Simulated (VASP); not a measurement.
A run of VASP 6.6.1 is set up as follows.

File POSCAR:

```
CF4
1.0
    4.1868719600     -2.1252639900     -0.0179203100
    4.1868719600      2.1252639900     -0.0179203100
   -4.1432758700      0.0000000000      7.2162404700
C F
2 8
Direct
    0.4319810709      0.5680189291      0.7500000000
    0.5680189291      0.4319810709      0.2500000000
    0.2172703721      0.7137025045      0.6061594573
    0.2862974955      0.7827296279      0.8938405427
    0.7827296279      0.2862974955      0.3938405427
    0.7137025045      0.2172703721      0.1061594573
    0.4664721005      0.2429313444      0.7065026348
    0.7570686556      0.5335278995      0.7934973652
    0.5335278995      0.7570686556      0.2934973652
    0.2429313444      0.4664721005      0.2065026348
```

File INCAR.step1:

```
SYSTEM = CF4
ALGO     = Normal         ! electronic algorithm
EDIFF    = 1E-5           ! SCF threshold, eV
ENCUT    = 660            ! plane-wave cutoff, eV
GGA      = PE             ! functional
GGA_COMPAT= .False.      
ISMEAR   = -1             ! smearing method
LASPH    = .True.         ! aspherical terms in the spheres
LCHARG   = .False.        ! write CHGCAR
LREAL    = .False.        ! projectors in reciprocal space
LWAVE    = .True.         ! write WAVECAR
NBANDS   = 43             ! bands
NELM     = 120            ! most SCF steps
PREC     = Accurate       ! precision mode
SIGMA    = 0.02           ! smearing width, eV
```

The input INCAR.step2:

```
SYSTEM = CF4
ALGO     = Normal         ! electronic algorithm
EDIFF    = 1E-6           ! SCF threshold, eV
ENCUT    = 660            ! plane-wave cutoff, eV
GGA_COMPAT= .False.      
ISIF     = 2              ! what is computed and relaxed
ISMEAR   = -1             ! smearing method
ISTART   = 1            
LASPH    = .True.         ! aspherical terms in the spheres
LCHARG   = .False.        ! write CHGCAR
LMIXTAU  = .True.       
LREAL    = .False.        ! projectors in reciprocal space
LWAVE    = .False.        ! write WAVECAR
METAGGA  = R2SCAN         ! meta-GGA
NBANDS   = 43             ! bands
NELM     = 120            ! most SCF steps
PREC     = Accurate       ! precision mode
SIGMA    = 0.02           ! smearing width, eV
```

The input KPOINTS:

```
k-points
0
Gamma
  6 6 4
  0 0 0
```

Potentials or basis: VASP PAW PBE potentials, release 64 (C, F).

The run is started by

```console
$ cat potpaw_PBE.64/C/POTCAR potpaw_PBE.64/F/POTCAR > POTCAR
$ cp INCAR.step1 INCAR
$ mpirun -np 1 vasp_std > vasp.out
$ cp INCAR.step2 INCAR
$ mpirun -np 1 vasp_std > vasp.out
```

Task: Estimate the pressure.

Result: 1.7 GPa.

Task: Predict the largest force.

Result: 0.525 eV/Å.

Task: What does it give for the band gap on the k mesh?

Result: 10.43 eV (least direct gap 10.50 eV).

Forces on the atoms (eV/Å):
```
C    0.000 -0.001  0.000
C    0.000  0.001  0.000
F    0.121  0.302 -0.410
F   -0.121  0.302  0.410
F   -0.121 -0.302  0.410
F    0.121 -0.302 -0.410
F   -0.411 -0.304 -0.122
F    0.411 -0.304  0.122
F    0.411  0.304  0.122
F   -0.411  0.304 -0.122
```

Caveat: the PAW data sets were made with another functional, which shifts forces and pressure a little. A k mesh can miss the band edges.

Timing: the r2SCAN single point behind this (10 atoms in its input) took 46 min (wall time) on one MPI rank of Intel Xeon 8259CL. The host was shared, so the time is rough.
